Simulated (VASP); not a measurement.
As:

```
As
1.0
     0.00000    2.08331    2.08331
     2.08331    0.00000    2.08331
     2.08331    2.08331    0.00000
As
1
Direct
  0.00000 0.00000 0.00000
```

This isn't the form of As at room conditions, which is rhombohedral.

```yaml
Program: VASP 6.6.1
Task: relaxation of cell and atoms
Functional: PBE
Potentials_or_basis: VASP PAW PBE potentials, release 64 (As)
Cutoff: 500 eV
k_mesh: 14 × 14 × 14
Occupations: fermi-dirac, width 0.1 eV
Spin: no spin polarisation
```

At the start: pressure 6.1 GPa; volume 18.08 Å³/atom.

Task: How do energy, volume and symmetry change on relaxing?

Result: Over 3 steps the energy falls by 22.3 meV/atom and the volume is 19.32 Å³/atom (+6.9 %); space group Fm-3m (No. 225, to 0.1 Å) before and after.

The path:
| step | energy change (eV) | largest force (eV/Å) | pressure (GPa) | volume (Å³) |
| --- | --- | --- | --- | --- |
| 1 | 0.0000 | 0.0000 | 6.14 | 18.08 |
| 2 | -0.0175 | 0.0000 | -2.36 | 19.96 |
| 3 | -0.0223 | 0.0000 | 0.01 | 19.32 |

Final structure:
```
As
1.0
     0.00000    2.12988    2.12988
     2.12988    0.00000    2.12988
     2.12988    2.12988    0.00000
As
1
Cartesian
  0.0000 0.0000 0.0000
```

Caveat: an odd number of electrons without spin polarisation forces a metal; a magnetic or distorted state may lie lower.

Time and hardware: the PBE cell relaxation behind this took 18 s (wall time) on one MPI rank of Intel Xeon 8481C. The command was `mpirun -np 1 vasp_std > vasp.out`. The host was shared, so the time is rough.
